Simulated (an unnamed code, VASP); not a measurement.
## Mg2Zn3O: VASP beside the unnamed code

```
Mg Zn O
1.0
     5.87064    0.00000    0.00000
    -2.93532    5.08412    0.00000
     0.00000    0.00000    4.41520
Mg Zn O
2 3 1
Direct
  0.33333 0.66667 0.00000
  0.66667 0.33333 0.00000
  0.81580 0.18420 0.50000
  0.81580 0.63161 0.50000
  0.36839 0.18420 0.50000
  0.00000 0.00000 0.50000
```

Alike in both runs: functional PBE; k mesh 4 × 4 × 3; occupations gaussian, width 0.2 eV; no spin polarisation.

The unnamed code relaxed the structure, and its values are those at the end. VASP's run is a single point on that final structure, the one shown.

|  | VASP | unnamed code |
| --- | --- | --- |
| version | VASP 6.6.1 | unnamed code |
| potentials or method | VASP PAW PBE potentials, release 64 (Mg_sv, Zn, O) | scalar-relativistic, plane waves, PAW |
| plane-wave cutoff (eV) | 840 | 420 |
| valence electrons in the cell | 62 | 62 |

The unnamed code gave:

| Quantity | Value |
| --- | --- |
| gap on the k mesh at the Fermi level (eV) | none |
| pressure (GPa) | 0.3 |
| rms of the force components (eV/Å) | 0.011 |

Estimate VASP's values.

gap on the k mesh at the Fermi level (eV): none; pressure (GPa): 0.5; rms of the force components (eV/Å): 0.024.

A gap of «none» marks a metal or a gap that the smearing closes.

The k mesh is coarse, so the values compare programs but aren't converged.

Time and hardware:

- unnamed code: 26 s of wall time on 1 thread of an Intel Xeon 6975P-C (Granite Rapids), started by `dft run input.yaml --threads 1 --pin off --max-ram 2560MiB --backend cpu --events-out ev --progress --plain --runs-dir out`.

Each time is that of a single run on a host shared with other jobs, which can slow it. The unnamed code's time covers its whole relaxation, of 14 steps. The unnamed code was a development build. These times show the scale of the cost.
